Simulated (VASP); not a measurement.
Write the native input for VASP 6.6.1 that does the following.

* Task: single point
* Functional: PBE
* Potentials or basis: VASP PAW PBE potentials, release 64 (Ir)
* Cutoff: 500 eV
* k mesh: 20 × 20 × 20
* Occupations: gaussian, width 0.05 eV
* Spin: no spin polarisation
* Dipole correction: no
* Further INCAR settings: ALGO = Normal; EDIFF = 1e-06; NBANDS = 10

The structure of Ir lies in POSCAR:

```
Ir
1.0
   -1.5555164329      1.5555164329      1.5555164329
    1.5555164329     -1.5555164329      1.5555164329
    1.5555164329      1.5555164329     -1.5555164329
Ir
1
Direct
    0.0000000000      0.0000000000      0.0000000000
```

This isn't the form of Ir at room conditions, which is fcc.

These files were run (other wordings do the same):

INCAR

```
SYSTEM = Ir
PREC     = Accurate       ! precision mode
ENCUT    = 500            ! plane-wave cutoff, eV
EDIFF    = 1E-6           ! SCF threshold, eV
ISMEAR   = 0              ! smearing method
SIGMA    = 0.05           ! smearing width, eV
LREAL    = .False.        ! projectors in reciprocal space
LASPH    = .True.         ! aspherical terms in the spheres
NELM     = 120            ! most SCF steps
ALGO     = Normal         ! electronic algorithm
ISIF     = 2              ! what is computed and relaxed
LWAVE    = .False.        ! write WAVECAR
LCHARG   = .False.        ! write CHGCAR
GGA      = PE             ! functional
NBANDS   = 10             ! bands
GGA_COMPAT= .False.
```

KPOINTS

```
Automatic mesh
0
Gamma
  20 20 20
  0 0 0
```

Potentials or basis: VASP PAW PBE potentials, release 64 (Ir).

Run with:

```console
$ cat potpaw_PBE.64/Ir/POTCAR > POTCAR
$ mpirun -np 1 vasp_std > vasp.out
```

Results of the run:

* Pressure: 0.1 GPa
* Band gap on the k mesh: zero (an odd number of electrons rules out a gap without spin polarisation)

Caveat: spin-orbit coupling is left out, which moves the levels of the heavy elements.

Wall time 30 s on 1 thread of Intel Xeon 8481C (shared host), peak memory 0.16 GiB.
